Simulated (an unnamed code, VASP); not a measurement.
# One calculation of TaAs, two programs

```
Ta As
1.0
    -1.70262    1.70262    5.75456
     1.70262   -1.70262    5.75456
     1.70262    1.70262   -5.75456
Ta As
2 2
Direct
  0.50031 0.00031 0.50000
  0.75031 0.75031 0.00000
  0.08229 0.58229 0.50000
  0.33229 0.33229 0.00000
```

Alike in both runs: functional LDA; k mesh 18 × 18 × 18; occupations gaussian, width 0.1 eV; no spin polarisation.

The unnamed code relaxed the structure, and its values are those at the end. VASP's run is a single point on that final structure, the one shown.

|  | VASP | unnamed code |
| --- | --- | --- |
| version | VASP 6.6.1 | unnamed code |
| potentials or method | VASP PAW LDA potentials, release 64 (Ta_pv, As) | scalar-relativistic, plane waves, PAW |
| plane-wave cutoff (eV) | 520 | 420 |
| valence electrons in the cell | 32 | 56 |

The unnamed code gave:

```
gap on the k mesh at the Fermi level (eV) : none
pressure (GPa)                            : 0.0
rms of the force components (eV/Å)        : 0.000
```

What did VASP give for the same quantities?

gap on the k mesh at the Fermi level (eV): none; pressure (GPa): 1.2; rms of the force components (eV/Å): 0.004.

LDA's correlation is that of Perdew and Zunger in VASP and of Perdew and Wang (1992) in the unnamed code. A gap of «none» marks a metal or a gap that the smearing closes. VASP's potentials hold 32 valence electrons a cell and the unnamed code's 56, so a difference there can come from the potentials and not from the codes.

Neither program's run includes spin-orbit coupling.

Cost of the runs:

|  | unnamed code | VASP |
| --- | --- | --- |
| wall time | 5.9 min | not given |
| run on | 2 threads | 1 core |
| processor | Arm Neoverse V2 | virtual AMD Turin |
| launch command | `dft run input.yaml --threads 2 --pin off --max-ram 5120MiB --backend cpu --events-out ev --progress --plain --runs-dir out` | `mpirun -np 1 vasp_std > vasp.out` |

Each time is that of a single run on a host shared with other jobs, which can slow it. The unnamed code's time covers its whole relaxation, of 6 steps. The unnamed code was a development build. These times show the scale of the cost.
